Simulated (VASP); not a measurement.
# Ta2N (P-31m) in VASP: a series of runs

Runs on Ta2N. Level: PBEsol. Tasks: single point, relaxation of shape and atoms at fixed volume.

Everything below comes from runs of VASP 6.6.1. Logs are shortened: lines on timing, memory, paths and dates and some standing lists are left out, and cuts for length are marked.

## (1) The cell of the first run

The structure is trigonal, space group P-31m (No. 162). Conventional cell: a = 5.241 Å, b = 5.241 Å, c = 4.893 Å, α = 90.00°, β = 90.00°, γ = 120.00°. Within 2.8 Å of Ta (site symmetry m) lie 3 N at 2.12 to 2.14 Å. N (site symmetry 32) has 6 Ta at 2.14 Å within 2.8 Å. N (site symmetry -3m) has 6 Ta at 2.12 Å within 2.8 Å.

## (2) Single point, PBEsol

Input file INCAR:

```
SYSTEM = Ta2N
ALGO = Normal
EDIFF = 1E-6
ENCUT = 520
GGA = PS
ISIF = 2
ISMEAR = 0
LASPH = .TRUE.
LCHARG = .FALSE.
LREAL = .FALSE.
LWAVE = .FALSE.
NBANDS = 50
NELM = 60
PREC = Accurate
SIGMA = 0.1
```

Input file KPOINTS:

```
k-points
0
G
  12 12 8
  0 0 0
```

Input file POSCAR:

```
Ta2N
1.0
    5.2405963496      0.0000000000      0.0000000000
   -2.6202981748      4.5384895698      0.0000000000
    0.0000000000      0.0000000000      4.8928909977
Ta N
6 3
Direct
    0.6666772449      0.6666772449      0.7529719135
    0.0000000000      0.3333227551      0.7529719135
    0.3333227551      0.0000000000      0.7529719135
    0.3333227551      0.3333227551      0.2470280865
    0.0000000000      0.6666772449      0.2470280865
    0.6666772449      0.0000000000      0.2470280865
    0.6666666667      0.3333333333      0.5000000000
    0.3333333333      0.6666666667      0.5000000000
    0.0000000000      0.0000000000      0.0000000000
```

Potentials or basis: VASP PAW PBE potentials, release 64 (Ta_pv, N).

The run is started by

```bash
cat potpaw_PBE.64/Ta_pv/POTCAR potpaw_PBE.64/N/POTCAR > POTCAR
mpirun -np 1 vasp_std > vasp.out
```

OUTCAR:

```text
SYSTEM = Ta2N
   EDIFF = 1E-6
   ENCUT = 520
   GGA = PS
   ISIF = 2
   ISMEAR = 0
   LASPH = .TRUE.
   LREAL = .FALSE.
   NELM = 60
   PREC = Accurate

 ion  position               nearest neighbor table
   1  0.667  0.667  0.753-   9 2.12   8 2.14   7 2.14   5 2.98   6 2.98   4 2.98   3 3.03   2 3.03
                             3 3.03   2 3.03   2 3.03   3 3.03   5 3.03   6 3.03   4 3.03
   2  0.000  0.333  0.753-   9 2.12   7 2.14   8 2.14   4 2.98   6 2.98   5 2.98   3 3.03   1 3.03
                             3 3.03   1 3.03   1 3.03   3 3.03   4 3.03   6 3.03   5 3.03
   3  0.333  0.000  0.753-   9 2.12   8 2.14   7 2.14   5 2.98   4 2.98   6 2.98   2 3.03   1 3.03
                             2 3.03   1 3.03   2 3.03   1 3.03   4 3.03   5 3.03   6 3.03
   4  0.333  0.333  0.247-   9 2.12   7 2.14   8 2.14   2 2.98   3 2.98   1 2.98   6 3.03   5 3.03
                             6 3.03   5 3.03   5 3.03   6 3.03   2 3.03   3 3.03   1 3.03
   5  0.000  0.667  0.247-   9 2.12   8 2.14   7 2.14   1 2.98   3 2.98   2 2.98   6 3.03   4 3.03
                             6 3.03   4 3.03   4 3.03   6 3.03   1 3.03   3 3.03   2 3.03
   6  0.667  0.000  0.247-   9 2.12   7 2.14   8 2.14   2 2.98   1 2.98   3 2.98   5 3.03   4 3.03
                             5 3.03   4 3.03   4 3.03   5 3.03   1 3.03   2 3.03   3 3.03
   7  0.667  0.333  0.500-   2 2.14   6 2.14   3 2.14   5 2.14   4 2.14   1 2.14
   8  0.333  0.667  0.500-   5 2.14   3 2.14   6 2.14   2 2.14   1 2.14   4 2.14
   9  0.000  0.000  0.000-   3 2.12   6 2.12   1 2.12   4 2.12   5 2.12   2 2.12

  LATTYP: Found a hexagonal cell.
 ALAT       =     5.2405963496
 C/A-ratio  =     0.9336515677

  Lattice vectors:

 A1 = (   5.2405963496,   0.0000000000,   0.0000000000)
 A2 = (  -2.6202981748,   4.5384895698,   0.0000000000)
 A3 = (   0.0000000000,   0.0000000000,   4.8928909977)

Analysis of symmetry for initial positions (statically):
=====================================================================
 Subroutine PRICEL returns:
 Original cell was already a primitive cell.

 Routine SETGRP: Setting up the symmetry group for a
 hexagonal supercell.

 Subroutine GETGRP returns: Found 12 space group operations
 (whereof 12 operations were pure point group operations)
 out of a pool of 24 trial point group operations.

The static configuration has the point symmetry D_3d.

Analysis of symmetry for dynamics (positions and initial velocities):
=====================================================================
 Subroutine PRICEL returns:
 Original cell was already a primitive cell.

 Routine SETGRP: Setting up the symmetry group for a
 hexagonal supercell.
[... 128 lines left out ...]
   TEBEG  =    0.0;   TEEND  =   0.0 temperature during run
   PSTRESS=    0.0 pullay stress
   NELECT =      81.0000    total number of electrons
   NUPDOWN=      -1.0000    fix difference up-down
   EMIN   =  10.00;   EMAX   =-10.00  energy-range for DOS
   EFERMI =   0.00;   METHOD = LEGACY
   ISMEAR =     0;   SIGMA  =   0.10  broadening in eV -4-tet -1-fermi 0-gaus
   EFERMI_NEDOS =   21; number of points for ismear=-14 and -15
   IALGO  =     38    algorithm
   IMIX   =      4    mixing-type and parameters
     AMIX     =   0.40;   BMIX     =  1.00
     AMIX_MAG =   1.60;   BMIX_MAG =  1.00
  volume/ion in A,a.u.               =      12.93        87.26
  Fermi-wavevector in a.u.,A,eV,Ry     =   1.450833  2.741676 28.639111  2.104915
  Thomas-Fermi vector in A             =   2.568399
   LORBIT       =      0    0 simple, 1 ext, 2 COOP (PROOUT), +10 PAW based schemes
   GGA     = PS    functional components
   LHFCALC =     F    Hartree Fock is set to
   AEXX    =    0.0000 exact exchange contribution
   IVDW    =     0    specifies the selected vdW correction
   LEPSILON=     F    determine dielectric tensor
   LRPA    =     F    only Hartree local field effects (RPA)
 non-spin polarized calculation
 Gauss-broadening in eV      SIGMA  =   0.10
  energy-cutoff  :      520.00
  volume of cell :      116.37
 maximum number of plane-waves:      3187
   NGX = 19   NGY = 19   NGZ = 19

 number of electron      81.0000005 magnetization

 Free energy of the ion-electron system (eV)
  ---------------------------------------------------
  ext. energy  EPLUGINS =         0.00000000
  ---------------------------------------------------
  free energy    TOTEN  =      -110.52038682 eV

  energy without entropy =     -110.50723917  energy(sigma->0) =     -110.51381300

 E-fermi :   7.6197     XC(G=0): -13.2460

 val. band max:        7.6172358352   @ k =   0.3333  -0.0000   0.0000
 cond. band min:       7.6201411404   @ k =  -0.2500  -0.4167   0.1250
 fundamental gap:      0.0029053051
 Fermi energy:         7.6197174947

 k-point     1 :       0.0000    0.0000    0.0000
  band No.  band energies     occupation
      1     -28.1013      2.00000
      2     -27.6814      2.00000
      3     -27.4940      2.00000
      4     -27.4940      2.00000
      5     -27.4751      2.00000
      6     -27.4751      2.00000
[... 1261 lines left out ...]
     49      10.7305      0.00000
     50      11.2048      0.00000

 [... further k-points ...]

------------------------ aborting loop because EDIFF is reached ----------------------------------------

  FORCE on cell =-STRESS in cart. coord.  units (eV):
  Direction    XX          YY          ZZ          XY          YZ          ZX
  --------------------------------------------------------------------------------------
  -------------------------------------------------------------------------------------
  Total        3.3650798      3.3650798      3.3387628      0.0000000     -0.0000000      0.0000000
  in kB       46.3285132     46.3285132     45.9661957      0.0000000     -0.0000000      0.0000000
  external PRESSURE =      46.2077407 kB  Pullay stress =       0.0000000 kB

 VOLUME and BASIS-vectors are now :
 -----------------------------------------------------------------------------
  energy-cutoff  :      520.00
  volume of cell :      116.37
      direct lattice vectors                 reciprocal lattice vectors
     5.240596350  0.000000000  0.000000000     0.190817978  0.110168811  0.000000000
    -2.620298175  4.538489570  0.000000000     0.000000000  0.220337622  0.000000000
     0.000000000  0.000000000  4.892890998     0.000000000  0.000000000  0.204378148

 POSITION                                       TOTAL-FORCE (eV/Angst)
 -----------------------------------------------------------------------------------
      1.74689      3.02571      3.68421        -0.000698     -0.001208      0.017535
     -0.87341      1.51278      3.68421        -0.000698      0.001208      0.017535
      1.74681      0.00000      3.68421         0.001395     -0.000000      0.017535
      0.87341      1.51278      1.20868         0.000698      0.001208     -0.017535
     -1.74689      3.02571      1.20868         0.000698     -0.001208     -0.017535
      3.49379      0.00000      1.20868        -0.001395      0.000000     -0.017535
      2.62030      1.51283      2.44645         0.000000     -0.000000     -0.000000
     -0.00000      3.02566      2.44645         0.000000     -0.000000     -0.000000
      0.00000      0.00000      0.00000         0.000000      0.000000     -0.000000
 -----------------------------------------------------------------------------------
    total drift:                                0.000000      0.000000     -0.000000

  FREE ENERGIE OF THE ION-ELECTRON SYSTEM (eV)
  ---------------------------------------------------
  free  energy   TOTEN  =      -110.5203868225 eV

  energy  without entropy=     -110.5072391706  energy(sigma->0) =     -110.51381300
```

stdout:

```text
POSCAR found type information on POSCAR TaN
 POSCAR found :  2 types and       9 ions
 scaLAPACK will be used
 -----------------------------------------------------------------------------
|                                                                             |
|                                                                             |
|     You enforced a specific xc type in the INCAR file but a different       |
|     I HOPE YOU KNOW WHAT YOU ARE DOING!                                     |
|                                                                             |
 -----------------------------------------------------------------------------

 LDA part: xc-table for (Slater+PW92), standard interpolation
 POSCAR, INCAR and KPOINTS ok, starting setup
 FFT: planning ... GRIDC
 FFT: planning ... GRID_SOFT
 FFT: planning ... GRID
 WAVECAR not read
 entering main loop
```

Wall time 17 min (1 thread of Intel Xeon 8481C, shared host); peak memory 0.63 GiB.

What came out:

| Item | Value |
| --- | --- |
| Free energy | -110.5204 eV |
| Pressure | 4.6 GPa |
| Largest force | 0.018 eV/Å |
| Band gap on the k mesh | zero (an odd number of electrons rules out a gap without spin polarisation) |

Forces in eV/Å, atoms in the order of the input:
```
Ta  -0.001 -0.001  0.018
Ta  -0.001  0.001  0.018
Ta   0.001  0.000  0.018
Ta   0.001  0.001 -0.018
Ta   0.001 -0.001 -0.018
Ta  -0.001  0.000 -0.018
N    0.000  0.000  0.000
N    0.000  0.000  0.000
N    0.000  0.000  0.000
```

Levels at points of the mesh, in eV from the Fermi level:
```csv
k point,band 38,band 39,band 40,band 41,band 42,band 43,band 44,band 45
"(0.00, 0.00, 0.00)",-0.88,-0.50,-0.50,-0.38,-0.14,-0.14,0.71,0.71
"(0.50, 0.00, 0.00)",-2.04,-1.43,0.38,0.59,0.95,1.00,1.88,2.32
"(0.00, 0.00, 0.50)",-1.78,-1.44,-1.44,-1.01,0.65,0.65,0.83,2.12
"(0.50, 0.00, 0.50)",-1.33,-1.28,-0.78,-0.08,0.14,0.17,0.67,1.02
```

Caveat: the cell stands under pressure; the PAW data sets were made with another functional, which shifts forces and pressure a little; spin-orbit coupling is left out, which moves the levels of the heavy elements.

## (3) Relaxation of shape and atoms at fixed volume, PBEsol (11.53 Å³/atom)

This run uses another cell than the first one, of 11.53 Å³/atom.

Input file INCAR:

```
SYSTEM = Ta2N
  ALGO = Fast
  EDIFF = 1E-7
  EDIFFG = -0.01
  ENCUT = 600
  GGA = PS
  IBRION = 2
  ISIF = 4
  ISMEAR = 0
  KPAR = 4
  LASPH = .True.
  LCHARG = .False.
  LREAL = .False.
  LWAVE = .False.
  NELM = 60
  NSW = 50
  PREC = Accurate
  SIGMA = 0.1
```

Input file KPOINTS:

```
k-points
0
Gamma
  12 12 8
  0 0 0
```

Input file POSCAR:

```
Ta2N
1.0
    5.0386240266      0.0000000000      0.0000000000
   -2.5193120133      4.3635764072      0.0000000000
    0.0000000000      0.0000000000      4.7186552219
Ta N
6 3
Direct
    0.6659839706      0.6659839706      0.7539591570
    0.0000000000      0.3340160294      0.7539591570
    0.3340160294      0.0000000000      0.7539591570
    0.3340160294      0.3340160294      0.2460408430
    0.0000000000      0.6659839706      0.2460408430
    0.6659839706      0.0000000000      0.2460408430
    0.6666666667      0.3333333333      0.5000000000
    0.3333333333      0.6666666667      0.5000000000
    0.0000000000      0.0000000000      0.0000000000
```

Potentials or basis: VASP PAW PBE potentials, release 64 (Ta_pv, N).

The run is started by

```bash
cat potpaw_PBE.64/Ta_pv/POTCAR potpaw_PBE.64/N/POTCAR > POTCAR
mpirun -np 4 vasp_std > vasp.out
```

OUTCAR:

```text
SYSTEM = Ta2N
   EDIFF = 1E-7
   EDIFFG = -0.01
   ENCUT = 600
   GGA = PS
   IBRION = 2
   ISIF = 4
   ISMEAR = 0
   LASPH = .True.
   LREAL = .False.
   NELM = 60
   NSW = 50
   PREC = Accurate

 ion  position               nearest neighbor table
   1  0.666  0.666  0.754-   9 2.04   8 2.06   7 2.06   4 2.86   5 2.87   6 2.87   2 2.91   2 2.91
                             3 2.91   3 2.91   3 2.92   2 2.92   4 2.92   5 2.93   6 2.93
   2  0.000  0.334  0.754-   9 2.04   7 2.06   8 2.06   5 2.86   4 2.87   6 2.87   1 2.91   1 2.91
                             3 2.91   3 2.91   3 2.92   1 2.92   5 2.92   4 2.93   6 2.93
   3  0.334  0.000  0.754-   9 2.04   8 2.06   7 2.06   6 2.86   4 2.87   5 2.87   2 2.91   1 2.91
                             1 2.91   2 2.91   2 2.92   1 2.92   6 2.92   5 2.93   4 2.93
   4  0.334  0.334  0.246-   9 2.04   7 2.06   8 2.06   1 2.86   2 2.87   3 2.87   5 2.91   5 2.91
                             6 2.91   6 2.91   6 2.92   5 2.92   1 2.92   2 2.93   3 2.93
   5  0.000  0.666  0.246-   9 2.04   8 2.06   7 2.06   2 2.86   1 2.87   3 2.87   4 2.91   4 2.91
                             6 2.91   6 2.91   6 2.92   4 2.92   2 2.92   1 2.93   3 2.93
   6  0.666  0.000  0.246-   9 2.04   7 2.06   8 2.06   3 2.86   1 2.87   2 2.87   4 2.91   5 2.91
                             4 2.91   5 2.91   5 2.92   4 2.92   3 2.92   2 2.93   1 2.93
   7  0.667  0.333  0.500-   2 2.06   6 2.06   5 2.06   3 2.06   4 2.06   1 2.06
   8  0.333  0.667  0.500-   5 2.06   3 2.06   2 2.06   6 2.06   1 2.06   4 2.06
   9  0.000  0.000  0.000-   3 2.04   6 2.04   1 2.04   4 2.04   5 2.04   2 2.04

  LATTYP: Found a hexagonal cell.
 ALAT       =     5.0386240266
 C/A-ratio  =     0.9364967890

  Lattice vectors:

 A1 = (   5.0386240266,   0.0000000000,   0.0000000000)
 A2 = (  -2.5193120133,   4.3635764072,   0.0000000000)
 A3 = (   0.0000000000,   0.0000000000,   4.7186552219)

Analysis of symmetry for initial positions (statically):
=====================================================================
 Subroutine PRICEL returns:
 Original cell was already a primitive cell.

 Routine SETGRP: Setting up the symmetry group for a
 hexagonal supercell.

 Subroutine GETGRP returns: Found 12 space group operations
 (whereof 12 operations were pure point group operations)
 out of a pool of 24 trial point group operations.

The static configuration has the point symmetry D_3d.

[... 162 lines left out ...]
  volume of cell :      103.75
 maximum number of plane-waves:      3495
   NGX = 21   NGY = 21   NGZ = 19

--------------------------------------- Ionic step        1  -------------------------------------------

 number of electron      81.0000000 magnetization

 Free energy of the ion-electron system (eV)
  ---------------------------------------------------
  ext. energy  EPLUGINS =         0.00000000
  ---------------------------------------------------
  free energy    TOTEN  =      -108.46247086 eV

  energy without entropy =     -108.45087382  energy(sigma->0) =     -108.45667234

------------------------ aborting loop because EDIFF is reached ----------------------------------------

  FORCE on cell =-STRESS in cart. coord.  units (eV):
  Direction    XX          YY          ZZ          XY          YZ          ZX
  --------------------------------------------------------------------------------------
  -------------------------------------------------------------------------------------
  Total       33.5838515     33.5838515     33.9084840      0.0000000      0.0000000      0.0000000
  in kB      518.6427353    518.6427353    523.6561055      0.0000000      0.0000000      0.0000000
  external PRESSURE =     520.3138587 kB  Pullay stress =       0.0000000 kB
[... 159 lines left out ...]
--------------------------------------- Ionic step        5  -------------------------------------------

 number of electron      81.0000000 magnetization

 Free energy of the ion-electron system (eV)
  ---------------------------------------------------
  ext. energy  EPLUGINS =         0.00000000
  ---------------------------------------------------
  free energy    TOTEN  =      -108.46360952 eV

  energy without entropy =     -108.45195570  energy(sigma->0) =     -108.45778261

 E-fermi :   8.7765     XC(G=0): -13.8696

 val. band max:        8.7644602661   @ k =   0.3333  -0.0000   0.0000
 cond. band min:       8.7826773275   @ k =  -0.2500  -0.4167   0.1250
 fundamental gap:      0.0182170614
 Fermi energy:         8.7765190142

 k-point     1 :       0.0000    0.0000    0.0000
  band No.  band energies     occupation
      1     -27.1564      2.00000
      2     -26.5739      2.00000
      3     -26.2609      2.00000
      4     -26.2609      2.00000
      5     -26.2337      2.00000
      6     -26.2156      2.00000
[... 1213 lines left out ...]
     47      11.4260      0.00000
     48      11.9322      0.00000

 [... further k-points ...]

------------------------ aborting loop because EDIFF is reached ----------------------------------------

  FORCE on cell =-STRESS in cart. coord.  units (eV):
  Direction    XX          YY          ZZ          XY          YZ          ZX
  --------------------------------------------------------------------------------------
  -------------------------------------------------------------------------------------
  Total       33.6224787     33.6224787     33.6731051      0.0000000      0.0000000      0.0000000
  in kB      519.2392639    519.2392639    520.0210981      0.0000000      0.0000000      0.0000000
  external PRESSURE =     519.4998753 kB  Pullay stress =       0.0000000 kB
[... 24 lines left out ...]
  FREE ENERGIE OF THE ION-ELECTRON SYSTEM (eV)
  ---------------------------------------------------
  free  energy   TOTEN  =      -108.4636095204 eV

  energy  without entropy=     -108.4519557014  energy(sigma->0) =     -108.45778261

 reached required accuracy - stopping structural energy minimisation
```

OSZICAR:

```text
N       E                     dE             d eps       ncg     rms          rms(c)
DAV:   1     0.930399956334E+03    0.93040E+03   -0.48471E+04 12576   0.202E+03
DAV:   2    -0.451681603780E+02   -0.97557E+03   -0.94720E+03 13384   0.587E+02
DAV:   3    -0.115851287832E+03   -0.70683E+02   -0.68390E+02 15592   0.140E+02
[... 48 lines left out ...]
RMM:   2    -0.108463605373E+03   -0.92893E-04   -0.15731E-03 13256   0.256E-01    0.291E-02
RMM:   3    -0.108463606310E+03   -0.93712E-06   -0.24841E-04 13046   0.958E-02    0.930E-03
RMM:   4    -0.108463608781E+03   -0.24716E-05   -0.40329E-05 14236   0.322E-02    0.787E-03
RMM:   5    -0.108463609396E+03   -0.61445E-06   -0.66518E-06 15346   0.138E-02    0.653E-03
RMM:   6    -0.108463609552E+03   -0.15676E-06   -0.11342E-06 12554   0.592E-03    0.319E-03
RMM:   7    -0.108463609520E+03    0.32027E-07   -0.33875E-07  8604   0.290E-03
   5 F= -.10846361E+03 E0= -.10845778E+03  d E =-.190715E-03
```

Wall time 13 min (4 MPI ranks of Oxide Virtual Turin-like, shared host); peak memory 0.66 GiB.

What came out:

```
Free energy                  : -108.4636 eV
Energy gained by relaxing    : 0.1 meV/atom
Ionic steps                  : 5
Pressure after relaxing      : 51.9 GPa
Largest force after relaxing : 0.003 eV/Å
Band gap on the k mesh       : zero (an odd number of electrons rules out a gap without spin polarisation)
```

Forces in eV/Å, atoms in the order of the input:
```
Ta   0.002  0.003 -0.001
Ta   0.002 -0.003 -0.001
Ta  -0.003  0.000 -0.001
Ta  -0.002 -0.003  0.001
Ta  -0.002  0.003  0.001
Ta   0.003  0.000  0.001
N    0.000  0.000  0.000
N    0.000  0.000  0.000
N    0.000  0.000  0.000
```

Stress tensor (GPa, compression positive):
```
51.92  0.00  0.00
 0.00 51.92  0.00
 0.00  0.00 52.00
```

Step by step:
```tsv
step	energy change (eV)	largest force (eV/Å)	pressure (GPa)	volume (Å³)
1	0.0000	0.1033	52.03	103.75
2	-0.0003	0.1288	51.92	103.75
3	-0.0009	0.0460	51.96	103.75
4	-0.0010	0.0394	51.94	103.75
5	-0.0011	0.0033	51.95	103.75
```

Final structure:
```xyz
9
Lattice="5.0358 0.0000 0.0000 -2.5179 4.3612 0.0000 0.0000 0.0000 4.7239" Properties=species:S:1:pos:R:3 pbc="T T T"
Ta    1.6759    2.9027    3.5643
Ta   -0.8420    1.4584    3.5643
Ta    1.6840    0.0000    3.5643
Ta    0.8420    1.4584    1.1596
Ta    3.3599    2.9027    1.1596
Ta    3.3518    0.0000    1.1596
N     2.5179    1.4537    2.3619
N     0.0000    2.9074    2.3619
N     0.0000    0.0000    0.0000
```

Caveat: the PAW data sets were made with another functional, which shifts forces and pressure a little; spin-orbit coupling is left out, which moves the levels of the heavy elements.
